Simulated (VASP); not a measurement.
# Li8Nb8CuO24 (a cell with a defect) in VASP: notebook, part 2 of 2

VASP 6.6.1. The steps go on from the part before.

### Step 3. Single point, PBE, collinear spin

The input, INCAR:

```
SYSTEM = Li8Nb8CuO24
PREC     = Accurate       ! precision mode
ENCUT    = 650            ! plane-wave cutoff, eV
EDIFF    = 1E-6           ! SCF threshold, eV
ISMEAR   = -1             ! smearing method
SIGMA    = 0.01           ! smearing width, eV
LREAL    = Auto         
LASPH    = .TRUE.         ! aspherical terms in the spheres
NELM     = 200            ! most SCF steps
ALGO     = Normal         ! electronic algorithm
ISIF     = 2              ! what is computed and relaxed
LWAVE    = .FALSE.        ! write WAVECAR
LCHARG   = .TRUE.         ! write CHGCAR
ISPIN    = 2              ! spin polarisation
MAGMOM   = 0 0 0 0 0 0 0 0 0.05 0.04 0.08 0.04 0.07 0.05 0.04 0.13 0 0 0 0 0 0 0 0 0 0 -0.01 0 0 0 0.01 0 0 0 -0.01 0 -0.01 0 0 -0.01 0 ! initial moments
LORBIT   = 11             ! projections on sites
NUPDOWN  = 1.0            ! fixed moment
LMAXMIX  = 4              ! l up to which the mixer works
GGA      = PE             ! functional
LELF     = .TRUE.         ! ELF
LVHAR    = .TRUE.       
NBANDS   = 172            ! bands
GGA_COMPAT= .FALSE.      
ISYM     = -1
```

The input, KPOINTS:

```
explicit points
1
Reciprocal
  0.25000000   0.25000000   0.25000000 1
```

The input, POSCAR:

```
Li8Nb8CuO24
1.0
    2.5949501400      1.4981951600      4.6722232500
   -5.1899002700      2.9963903200      9.3444465000
    0.0000000000     -5.9927806400      9.3444465000
Li Nb O Cu
8 8 24 1
Direct
    0.5830896754      0.4451086755      0.3153298226
    0.2371047923      0.1042444143      0.1034923925
    0.7342931702      0.3538372742      0.8609861376
    0.2270301729      0.1265717923      0.6068543499
    0.7350143902      0.8625675758      0.3590196714
    0.2186698501      0.6069543140      0.1159123258
    0.7121444282      0.8574884010      0.8765642521
    0.2254516615      0.6087397939      0.6032786499
    0.9811099383      0.5107066097      0.5055442014
    0.5550248360      0.2447374149      0.2487825658
    1.0310966633      0.5042197912      0.9920971064
    0.5015419177      0.2510923528      0.7531522744
    1.0103822535      0.9790694052      0.5294623783
    0.5060702577      0.7596163473      0.2494509929
    1.0059712179      1.0025281570      1.0001275259
    0.5166528588      0.7470267648      0.7583719232
    0.2925417109      0.3370038079      0.4327204146
    0.6686319433      0.4453485490      0.1298788108
    0.9112198513      0.1252266993      0.3184637242
    0.4096376379      0.0686092656      0.3944825295
    0.7907008210      0.1961038080      0.0659534728
    0.1775680510      0.4082061559      0.1772722268
    0.2917661050      0.3197648141      0.9409000761
    0.6371269323      0.4469216173      0.6376612667
    0.8990567241      0.1410156909      0.8185082649
    0.3993913216      0.0686677098      0.8880465890
    0.7979469856      0.1879927535      0.5753811437
    0.1470488165      0.3861377373      0.6936373035
    0.2888796082      0.8209003946      0.4450408228
    0.6422061003      0.9501326718      0.1380455020
    0.8907121624      0.6450344855      0.3180266146
    0.3592649579      0.5907606107      0.3953182235
    0.7775977040      0.6936783143      0.0735833880
    0.1487478896      0.8949517554      0.1890832008
    0.2817980670      0.8206695142      0.9452441244
    0.6309110822      0.9487950722      0.6406839379
    0.9042077363      0.6424955815      0.8148723420
    0.4111806647      0.5661974548      0.8866023593
    0.7748892950      0.6966885482      0.5721391153
    0.1369939657      0.8759138469      0.7058009833
    1.0260569338      0.2485827312      0.3364185247
```

Potentials or basis: VASP PAW PBE potentials, release 64 (Li_sv, Nb_sv, O, Cu).

The run is started by

```console
> cat potpaw_PBE.64/Li_sv/POTCAR potpaw_PBE.64/Nb_sv/POTCAR potpaw_PBE.64/O/POTCAR potpaw_PBE.64/Cu/POTCAR > POTCAR
> mpirun -np 1 vasp_std > vasp.out
```

OUTCAR:

```text
SYSTEM = Li8Nb8CuO24
   PREC = Accurate
   ENCUT = 650
   EDIFF = 1E-6
   ISMEAR = -1
   LREAL = Auto
   LASPH = .TRUE.
   NELM = 200
   ISIF = 2
   ISPIN = 2
   LORBIT = 11
   NUPDOWN = 1.0
   GGA = PE
   ISYM = -1

 ion  position               nearest neighbor table
   1  0.583  0.445  0.315-  32 1.75  18 1.83  17 1.95  41 2.21   9 2.68  10 2.81
   2  0.237  0.104  0.103-  30 2.01  19 2.08  23 2.10  34 2.19  26 2.22  21 2.28
   3  0.734  0.354  0.861-  21 2.01  28 2.05  38 2.07  25 2.23  23 2.28
   4  0.227  0.127  0.607-  25 2.03  36 2.05  17 2.10  27 2.26
   5  0.735  0.863  0.359-  20 2.05  34 2.06  39 2.06
   6  0.219  0.607  0.116-  22 2.02  31 2.03  35 2.11  18 2.14
   7  0.712  0.857  0.877-  33 1.97  26 2.01  40 2.07  35 2.27
   8  0.225  0.609  0.603-  24 2.05  29 2.08  32 2.08  37 2.09  39 2.27
   9  0.981  0.511  0.506-  24 1.87  31 1.91  17 1.95  39 2.06  28 2.15  32 2.16   1 2.68
  10  0.555  0.245  0.249-  21 1.89  20 1.96  19 1.97  22 2.07  18 2.11  17 2.16  41 2.50   1 2.81

  11  0.031  0.504  0.992-  23 1.91  37 1.91  18 1.92  38 2.06  22 2.11  33 2.14
  12  0.502  0.251  0.753-  28 1.89  26 1.89  27 1.92  23 2.08  24 2.13  25 2.16
  13  0.010  0.979  0.529-  36 1.86  29 1.88  40 1.94  19 2.14  27 2.15  20 2.28  41 2.53
  14  0.506  0.760  0.249-  32 1.90  34 1.91  33 1.92  30 2.09  29 2.10  31 2.11
  15  0.006  0.003  0.000-  30 1.90  25 1.90  35 1.91  34 2.11  21 2.12  26 2.14
[... 545 lines left out ...]
  energy-cutoff  :      650.00
  volume of cell :      435.95
      direct lattice vectors                 reciprocal lattice vectors
     2.594950140  1.498195160  4.672223250     0.192681930  0.111244964  0.071343623
    -5.189900270  2.996390320  9.344446500    -0.096340965  0.055622482  0.035671811
     0.000000000 -5.992780640  9.344446500     0.000000000 -0.111244964  0.035671811

 POSITION                                       TOTAL-FORCE (eV/Angst)
 -----------------------------------------------------------------------------------
     -0.79698      0.31760      9.83020         0.040332      0.005149     -0.014809
      0.07426      0.04738      3.04899        -0.002082     -0.000478      0.001404
      0.06907     -2.99935     14.78263        -0.002844      0.000419     -0.004725
     -0.06776     -2.91735      7.91420         0.001573     -0.000281     -0.002652
     -2.56931      1.53426     14.84921        -0.008482     -0.003039     -0.001264
     -2.58259      1.45165      7.77646         0.000728      0.001426     -0.000009
[... 33 lines left out ...]
     -4.19041     -1.39989     15.42032         0.029533      0.004759      0.008819
     -1.22250     -1.23219      5.58826        -0.046645     -0.033972      0.042200
 -----------------------------------------------------------------------------------
    total drift:                               -0.014740      0.001430     -0.003291

  FREE ENERGIE OF THE ION-ELECTRON SYSTEM (eV)
  ---------------------------------------------------
  free  energy   TOTEN  =      -319.8821201344 eV

  energy  without entropy=     -319.8821144684  energy(sigma->0) =     -319.88211730

 total charge

# of ion       s       p       d       tot
------------------------------------------
    1        2.043   0.099   0.000   2.142
    2        2.016   0.050   0.000   2.065
    3        2.015   0.048   0.000   2.062
    4        2.013   0.044   0.000   2.057
    5        2.013   0.045   0.000   2.058
    6        2.015   0.047   0.000   2.062
[... 33 lines left out ...]
   40        1.567   3.512   0.000   5.079
   41        0.401   0.464   9.303  10.168
--------------------------------------------------
tot         71.761 134.047  26.090 231.898

 magnetization (x)

# of ion       s       p       d       tot
------------------------------------------
    1       -0.000   0.000   0.000   0.000
    2        0.000   0.000   0.000   0.000
    3       -0.000   0.000   0.000   0.000
    4        0.000   0.000   0.000   0.000
    5        0.000   0.000   0.000   0.000
    6       -0.000   0.000   0.000   0.000
[... 33 lines left out ...]
   40       -0.000  -0.009   0.000  -0.009
   41        0.002   0.001   0.000   0.003
--------------------------------------------------
tot          0.009  -0.037   0.841   0.813
```

Wall time 9.9 min (1 thread of Intel Xeon Platinum 8488C (Sapphire Rapids), shared host); peak memory 1.3 GiB.

Results:

- Free energy: -319.8821 eV
- Pressure: 3.7 GPa
- Largest force: 0.072 eV/Å
- Net moment: 1.00 μB per cell
- Site moments: Li +0.00, -0.00 (each value once); Nb +0.09, +0.07, +0.13, +0.08, +0.21 (each value once); O -0.01, -0.00, +0.00, +0.01 (each value once); Cu +0.00 μB
- Valence electrons inside the program's atomic spheres: Li 2.14, 2.06, 2.07 (each value once); Nb 10.44, 10.42, 10.50, 10.43 (each value once); O 5.06, 5.09, 5.03, 5.07, 5.05, 5.08, 5.10 (each value once); Cu 10.17

Forces in eV/Å, atoms in the order of the input:
```
Li   0.040  0.005 -0.015
Li  -0.002  0.000  0.001
Li  -0.003  0.000 -0.005
Li   0.002  0.000 -0.003
Li  -0.008 -0.003 -0.001
Li   0.001  0.001  0.000
Li   0.001  0.005 -0.007
Li  -0.001 -0.001  0.001
Nb  -0.005 -0.016  0.025
Nb  -0.001 -0.007  0.006
Nb  -0.006  0.018 -0.005
Nb   0.007  0.013  0.031
Nb  -0.007  0.002 -0.001
Nb  -0.010 -0.005  0.039
Nb  -0.016 -0.006  0.014
Nb  -0.029 -0.010  0.018
O   -0.001  0.005 -0.016
O    0.015  0.014 -0.016
O    0.004 -0.024 -0.053
O    0.015  0.010  0.008
O    0.019 -0.011 -0.003
O    0.001  0.069  0.021
O   -0.015  0.005 -0.003
O    0.014  0.010 -0.005
O   -0.002 -0.014 -0.015
O   -0.014 -0.007 -0.007
O    0.003 -0.035 -0.004
O    0.002  0.008 -0.005
O   -0.003  0.007 -0.013
O    0.019  0.011 -0.016
O    0.000 -0.012 -0.005
O   -0.040 -0.010  0.022
O    0.011 -0.012 -0.002
O    0.004  0.015 -0.007
O   -0.004  0.012 -0.009
O    0.019  0.002 -0.007
O    0.008 -0.016 -0.004
O   -0.011  0.007 -0.004
O    0.012 -0.004 -0.008
O    0.030  0.005  0.009
Cu  -0.047 -0.034  0.042
```

Caveat: the total moment is fixed, so each spin has its own Fermi level and the state may be an excited one.
